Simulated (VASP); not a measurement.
# SrVO3 (Pm-3m) in VASP: a series of runs

Runs on SrVO3. Level: PBE. Tasks: single point.

Everything below comes from runs of VASP 6.6.1. Logs are shortened: lines on timing, memory, paths and dates and some standing lists are left out, and cuts for length are marked.

### Step 1. The cell of the first run

Symmetry: Pm-3m, No. 221, cubic system. Conventional cell: a = 3.858 Å, b = 3.858 Å, c = 3.858 Å, α = 90.00°, β = 90.00°, γ = 90.00°. Within 3.6 Å of Sr (site symmetry m-3m) lie 12 O at 2.73 Å and 8 V at 3.34 Å. V (site symmetry m-3m) has 6 O at 1.93 Å within 2.6 Å. Within 2.6 Å of O (site symmetry 4/mmm) lie 2 V at 1.93 Å.

### Step 2. Single point, PBE

INCAR reads:

```
SYSTEM = SrVO3
ALGO = Normal
EDIFF = 1E-6
ENCUT = 600
GGA = PE
GGA_COMPAT = .FALSE.
ISIF = 2
ISMEAR = 0
LASPH = .TRUE.
LCHARG = .FALSE.
LREAL = .FALSE.
LWAVE = .FALSE.
NBANDS = 28
NELM = 120
PREC = Accurate
SIGMA = 0.1
```

KPOINTS reads:

```
k-points
0
G
  10 10 10
  0 0 0
```

POSCAR reads:

```
SrVO3
1.0
    3.8582458498      0.0000000000      0.0000000000
    0.0000000000      3.8582458498      0.0000000000
    0.0000000000      0.0000000000      3.8582458498
Sr V O
1 1 3
Direct
    0.0000000000      0.0000000000      0.0000000000
    0.5000000000      0.5000000000      0.5000000000
    0.5000000000      0.5000000000      0.0000000000
    0.0000000000      0.5000000000      0.5000000000
    0.5000000000      0.0000000000      0.5000000000
```

Potentials or basis: VASP PAW PBE potentials, release 64 (Sr_sv, V_sv, O).

Started as:

```sh
cat potpaw_PBE.64/Sr_sv/POTCAR potpaw_PBE.64/V_sv/POTCAR potpaw_PBE.64/O/POTCAR > POTCAR
mpirun -np 1 vasp_std > vasp.out
```

OUTCAR:

```text
SYSTEM = SrVO3
   EDIFF = 1E-6
   ENCUT = 600
   GGA = PE
   ISIF = 2
   ISMEAR = 0
   LASPH = .TRUE.
   LREAL = .FALSE.
   NELM = 120
   PREC = Accurate

 ion  position               nearest neighbor table
   1  0.000  0.000  0.000-   3 2.73   4 2.73   5 2.73   4 2.73   5 2.73   3 2.73   4 2.73   4 2.73
                             3 2.73   5 2.73   5 2.73   3 2.73   2 3.34   2 3.34   2 3.34   2 3.34
   2  0.500  0.500  0.500-   3 1.93   4 1.93   5 1.93   3 1.93   5 1.93   4 1.93   1 3.34   1 3.34
                             1 3.34   1 3.34   1 3.34   1 3.34   1 3.34   1 3.34
   3  0.500  0.500  0.000-   2 1.93   2 1.93   1 2.73   1 2.73   1 2.73   1 2.73
   4  0.000  0.500  0.500-   2 1.93   2 1.93   1 2.73   1 2.73   1 2.73   1 2.73
   5  0.500  0.000  0.500-   2 1.93   2 1.93   1 2.73   1 2.73   1 2.73   1 2.73

  LATTYP: Found a simple cubic cell.
 ALAT       =     3.8582458498

  Lattice vectors:

 A1 = (   3.8582458498,   0.0000000000,   0.0000000000)
 A2 = (   0.0000000000,   3.8582458498,   0.0000000000)
 A3 = (   0.0000000000,   0.0000000000,   3.8582458498)

Analysis of symmetry for initial positions (statically):
=====================================================================
 Subroutine PRICEL returns:
 Original cell was already a primitive cell.

 Routine SETGRP: Setting up the symmetry group for a
 simple cubic supercell.

 Subroutine GETGRP returns: Found 48 space group operations
 (whereof 48 operations were pure point group operations)
 out of a pool of 48 trial point group operations.

The static configuration has the point symmetry O_h .

Analysis of symmetry for dynamics (positions and initial velocities):
=====================================================================
 Subroutine PRICEL returns:
 Original cell was already a primitive cell.

 Routine SETGRP: Setting up the symmetry group for a
 simple cubic supercell.

 Subroutine GETGRP returns: Found 48 space group operations
 (whereof 48 operations were pure point group operations)
 out of a pool of 48 trial point group operations.

The dynamic configuration has the point symmetry O_h .

 Subroutine INISYM returns: Found 48 space group operations
 (whereof 48 operations are pure point group operations),
 and found     1 'primitive' translations

----------------------------------------------------------------------------------------

                                     Primitive cell

  volume of cell :      57.4341

  direct lattice vectors                    reciprocal lattice vectors
     3.858245850  0.000000000  0.000000000     0.259185142  0.000000000  0.000000000
     0.000000000  3.858245850  0.000000000     0.000000000  0.259185142  0.000000000
     0.000000000  0.000000000  3.858245850     0.000000000  0.000000000  0.259185142

  length of vectors
     3.858245850  3.858245850  3.858245850     0.259185142  0.259185142  0.259185142

  position of ions in fractional coordinates (direct lattice)
     0.000000000  0.000000000  0.000000000
     0.500000000  0.500000000  0.500000000
     0.500000000  0.500000000  0.000000000
     0.000000000  0.500000000  0.500000000
     0.500000000  0.000000000  0.500000000

  ion indices of the primitive-cell ions
   primitive index   ion index
                 1           1
                 2           2
                 3           3
                 4           4
                 5           5

----------------------------------------------------------------------------------------

 KPOINTS: k-points

Automatic generation of k-mesh.
 Grid dimensions read from file:
 generate k-points for:   10   10   10

 Generating k-lattice:

  Cartesian coordinates                     Fractional coordinates (reciprocal lattice)
     0.025918514  0.000000000  0.000000000     0.100000000  0.000000000  0.000000000
     0.000000000  0.025918514  0.000000000     0.000000000  0.100000000  0.000000000
     0.000000000  0.000000000  0.025918514     0.000000000  0.000000000  0.100000000

  Length of vectors
     0.025918514  0.025918514  0.025918514

  Shift w.r.t. Gamma in fractional coordinates (k-lattice)
     0.000000000  0.000000000  0.000000000

 Subroutine IBZKPT returns following result:
 ===========================================

 Found     56 irreducible k-points:

 Following reciprocal coordinates:
            Coordinates               Weight
  0.000000  0.000000  0.000000      1.000000
  0.100000  0.000000  0.000000      6.000000
  0.200000  0.000000  0.000000      6.000000
  0.300000  0.000000  0.000000      6.000000
  0.400000  0.000000  0.000000      6.000000
  0.500000  0.000000  0.000000      3.000000
[... 16 lines left out ...]
  0.200000  0.100000  0.100000     24.000000
  0.300000  0.100000  0.100000     24.000000
 [... further k-points ...]
   k-points           NKPTS =     56   k-points in BZ     NKDIM =     56   number of bands    NBANDS=     28
   number of dos      NEDOS =    301   number of ions     NIONS =      5
   total plane-waves  NPLWV =  32768
   dimension x,y,z NGX =    32 NGY =   32 NGZ =   32
   dimension x,y,z NGXF=    64 NGYF=   64 NGZF=   64
   ions per type =               1   1   3
   NGX,Y,Z   is equivalent  to a cutoff of  13.79, 13.79, 13.79 a.u.
   NGXF,Y,Z  is equivalent  to a cutoff of  27.58, 27.58, 27.58 a.u.
 SYSTEM =  SrVO3
   PREC   = accura    normal or accurate (medium, high low for compatibility)
   ISTART =      0    job   : 0-new  1-cont  2-samecut
   ICHARG =      2    charge: 1-file 2-atom 10-const
   ISPIN  =      1    spin polarized calculation?
   LNONCOLLINEAR =      F non collinear calculations
   LSORBIT =      F    spin-orbit coupling
   LASPH  =      T    aspherical Exc in radial PAW
   ENCUT  =  600.0 eV  44.10 Ry    6.64 a.u.   7.71  7.71  7.71*2*pi/ulx,y,z
   NELM   =    120;   NELMIN=  2; NELMDL= -5     # of ELM steps
   EDIFF  = 0.1E-05   stopping-criterion for ELM
   LREAL  =      F    real-space projection
   EDIFFG = 0.1E-04   stopping-criterion for IOM
   NSW    =      0    number of steps for IOM
   IBRION =     -1    ionic relax: 0-MD 1-quasi-New 2-CG
   NFREE  =      0    steps in history (QN), initial steepest desc. (CG)
   ISIF   =      2    stress and relaxation
   ISYM   =      2    0-nonsym 1-usesym 2-fastsym
   POTIM  = 0.5000    time-step for ionic-motion
   TEBEG  =    0.0;   TEEND  =   0.0 temperature during run
   PSTRESS=    0.0 pullay stress
   NELECT =      41.0000    total number of electrons
   NUPDOWN=      -1.0000    fix difference up-down
   EMIN   =  10.00;   EMAX   =-10.00  energy-range for DOS
   EFERMI =   0.00;   METHOD = LEGACY
   ISMEAR =     0;   SIGMA  =   0.10  broadening in eV -4-tet -1-fermi 0-gaus
   EFERMI_NEDOS =   21; number of points for ismear=-14 and -15
   IALGO  =     38    algorithm
   IMIX   =      4    mixing-type and parameters
     AMIX     =   0.40;   BMIX     =  1.00
     AMIX_MAG =   1.60;   BMIX_MAG =  1.00
  volume/ion in A,a.u.               =      11.49        77.52
  Fermi-wavevector in a.u.,A,eV,Ry     =   1.463119  2.764893 29.126213  2.140716
  Thomas-Fermi vector in A             =   2.579251
   LORBIT       =      0    0 simple, 1 ext, 2 COOP (PROOUT), +10 PAW based schemes
   GGA     = PE    functional components
   LHFCALC =     F    Hartree Fock is set to
   AEXX    =    0.0000 exact exchange contribution
   IVDW    =     0    specifies the selected vdW correction
   LEPSILON=     F    determine dielectric tensor
   LRPA    =     F    only Hartree local field effects (RPA)
 non-spin polarized calculation
 Gauss-broadening in eV      SIGMA  =   0.10
  energy-cutoff  :      600.00
  volume of cell :       57.43
 maximum number of plane-waves:      1936
 NGX is ok and might be reduce to    32
   NGX = 15   NGY = 15   NGZ = 15

 number of electron      40.9999991 magnetization

 Free energy of the ion-electron system (eV)
  ---------------------------------------------------
  ext. energy  EPLUGINS =         0.00000000
  ---------------------------------------------------
  free energy    TOTEN  =       -39.28287930 eV

  energy without entropy =      -39.26765507  energy(sigma->0) =      -39.27526718

 E-fermi :   6.1286     XC(G=0): -11.5008

 val. band max:        6.1059623822   @ k =   0.2000   0.1000   0.1000
 cond. band min:       6.1294511344   @ k =   0.3000   0.2000   0.1000
 fundamental gap:      0.0234887522
 Fermi energy:         6.1286337050

 k-point     1 :       0.0000    0.0000    0.0000
  band No.  band energies     occupation
      1     -59.7132      2.00000
      2     -33.5413      2.00000
      3     -33.5413      2.00000
      4     -33.5413      2.00000
      5     -28.4155      2.00000
      6     -13.5287      2.00000
[... 20 lines left out ...]
     27       9.7391      0.00000
     28      10.8065      0.00000

 k-point     2 :       0.1000    0.0000    0.0000
  band No.  band energies     occupation
      1     -59.7131      2.00000
      2     -33.5445      2.00000
      3     -33.5412      2.00000
      4     -33.5412      2.00000
      5     -28.4126      2.00000
      6     -13.5290      2.00000
[... 20 lines left out ...]
     27       9.9249      0.00000
     28      11.0464      0.00000

 k-point     3 :       0.2000    0.0000    0.0000
  band No.  band energies     occupation
      1     -59.7129      2.00000
      2     -33.5530      2.00000
      3     -33.5408      2.00000
      4     -33.5408      2.00000
      5     -28.4052      2.00000
      6     -13.5494      2.00000
[... 20 lines left out ...]
     27      10.4074      0.00000
     28      11.7160      0.00000

 k-point     4 :       0.3000    0.0000    0.0000
  band No.  band energies     occupation
      1     -59.7127      2.00000
      2     -33.5633      2.00000
      3     -33.5403      2.00000
      4     -33.5403      2.00000
      5     -28.3959      2.00000
      6     -13.6081      2.00000
[... 20 lines left out ...]
     27      11.0419      0.00000
     28      12.6519      0.00000

 k-point     5 :       0.4000    0.0000    0.0000
  band No.  band energies     occupation
      1     -59.7126      2.00000
      2     -33.5717      2.00000
      3     -33.5400      2.00000
      4     -33.5400      2.00000
      5     -28.3883      2.00000
      6     -13.6740      2.00000
[... 20 lines left out ...]
     27      11.6369      0.00000
     28      12.4736      0.00000

 k-point     6 :       0.5000    0.0000    0.0000
  band No.  band energies     occupation
      1     -59.7125      2.00000
      2     -33.5749      2.00000
      3     -33.5398      2.00000
      4     -33.5398      2.00000
      5     -28.3854      2.00000
      6     -13.7019      2.00000
[... 463 lines left out ...]
      5     -28.3639      2.00000
      6     -12.7728      2.00000
[... 20 lines left out ...]
     27      12.6609      0.00000
     28      14.0087      0.00000

 k-point    22 :       0.1000    0.1000    0.1000
  band No.  band energies     occupation
      1     -59.7130      2.00000
      2     -33.5444      2.00000
      3     -33.5441      2.00000
      4     -33.5441      2.00000
      5     -28.4072      2.00000
      6     -13.5127      2.00000
[... 20 lines left out ...]
     27      10.2458      0.00000
     28      11.4074      0.00000

 k-point    23 :       0.2000    0.1000    0.1000
  band No.  band energies     occupation
      1     -59.7128      2.00000
      2     -33.5526      2.00000
      3     -33.5439      2.00000
      4     -33.5438      2.00000
      5     -28.4000      2.00000
      6     -13.5032      2.00000
[... 20 lines left out ...]
     27      10.6969      0.00000
     28      11.8657      0.00000

 k-point    24 :       0.3000    0.1000    0.1000
  band No.  band energies     occupation
      1     -59.7126      2.00000
      2     -33.5629      2.00000
      3     -33.5434      2.00000
      4     -33.5433      2.00000
      5     -28.3912      2.00000
      6     -13.5275      2.00000
[... 20 lines left out ...]
     27      11.3304      0.00000
     28      12.5132      0.00000

 [... further k-points ...]

------------------------ aborting loop because EDIFF is reached ----------------------------------------

  FORCE on cell =-STRESS in cart. coord.  units (eV):
  Direction    XX          YY          ZZ          XY          YZ          ZX
  --------------------------------------------------------------------------------------
  -------------------------------------------------------------------------------------
  Total        0.2364342      0.2364342      0.2364342      0.0000000      0.0000000     -0.0000000
  in kB        6.5955530      6.5955530      6.5955530      0.0000000      0.0000000     -0.0000000
  external PRESSURE =       6.5955530 kB  Pullay stress =       0.0000000 kB

 VOLUME and BASIS-vectors are now :
 -----------------------------------------------------------------------------
  energy-cutoff  :      600.00
  volume of cell :       57.43
      direct lattice vectors                 reciprocal lattice vectors
     3.858245850  0.000000000  0.000000000     0.259185142  0.000000000  0.000000000
     0.000000000  3.858245850  0.000000000     0.000000000  0.259185142  0.000000000
     0.000000000  0.000000000  3.858245850     0.000000000  0.000000000  0.259185142

 POSITION                                       TOTAL-FORCE (eV/Angst)
 -----------------------------------------------------------------------------------
      0.00000      0.00000      0.00000         0.000000      0.000000      0.000000
      1.92912      1.92912      1.92912         0.000000      0.000000      0.000000
      1.92912      1.92912      0.00000         0.000000      0.000000      0.000000
      0.00000      1.92912      1.92912         0.000000      0.000000      0.000000
      1.92912      0.00000      1.92912         0.000000      0.000000      0.000000
 -----------------------------------------------------------------------------------
    total drift:                                0.000000     -0.000000     -0.000000

  FREE ENERGIE OF THE ION-ELECTRON SYSTEM (eV)
  ---------------------------------------------------
  free  energy   TOTEN  =       -39.2828792975 eV

  energy  without entropy=      -39.2676550713  energy(sigma->0) =      -39.27526718
```

Run time: 92 s. Hardware: 1 thread of Intel Xeon (Emerald Rapids), shared host; peak memory 0.25 GiB.

Results:

```yaml
Free_energy: -39.2829 eV
Pressure: 0.7 GPa
Band_gap_on_the_k_mesh: zero (an odd number of electrons rules out a gap without spin polarisation)
```

Levels at points of the mesh, in eV from the Fermi level:
```tsv
k point	band 16	band 17	band 18	band 19	band 20	band 21	band 22	band 23	band 24	band 25
(0.00, 0.00, 0.00)	-3.17	-3.17	-2.36	-2.36	-2.36	-0.91	-0.91	-0.91	1.27	1.27
(0.50, 0.00, 0.00)	-4.47	-4.47	-4.01	-2.80	-2.80	-0.79	0.97	0.97	1.28	3.53
(0.50, 0.50, 0.00)	-4.99	-4.05	-3.56	-3.56	-2.07	0.95	0.95	1.31	2.27	5.40
(0.50, 0.50, 0.50)	-5.81	-5.81	-1.97	-1.97	-1.97	1.53	1.53	1.53	5.22	5.22
```

Caveat: an odd number of electrons without spin polarisation forces a metal; a magnetic or distorted state may lie lower; the run has no spin polarisation; semilocal functionals often make such compounds metallic where correlation or magnetic order opens a gap, which also shifts bond lengths. With open d or f shells a metallic result of PBE can be an artefact of self-interaction; +U or a hybrid may open a gap.

[end of part 1 of 2]

The gap in the log of VASP goes by the Fermi energy; the results here count the filled bands.